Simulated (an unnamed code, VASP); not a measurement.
## Two plane-wave programs on Sr

```
Sr
1.0
     0.00000    4.83794    4.83794
     4.83794    0.00000    4.83794
     4.83794    4.83794    0.00000
Sr
2
Direct
  0.50000 0.50000 0.50000
  0.75000 0.75000 0.75000
```

Alike in both runs: functional r2SCAN; k mesh 10 × 10 × 10; occupations gaussian, width 0.1 eV; no spin polarisation.

The unnamed code relaxed the structure, and its values are those at the end. VASP's run is a single point on that final structure, the one shown.

```csv
,VASP,unnamed code
version,VASP 6.6.1,unnamed code
potentials or method,"VASP PAW PBE potentials, release 64 (Sr_sv)","scalar-relativistic, plane waves, PAW"
plane-wave cutoff (eV),550,500
valence electrons in the cell,20,20
```

```tsv
	VASP	unnamed code	unnamed code less VASP
gap on the k mesh at the Fermi level (eV)	none	none	-
pressure (GPa)	0.0	0.0	-0.01
```

VASP's potentials were made for PBE, not for r2SCAN. A gap of «none» marks a metal or a gap that the smearing closes. The functional is the same, so the differences come from potentials, cutoffs and numerics.
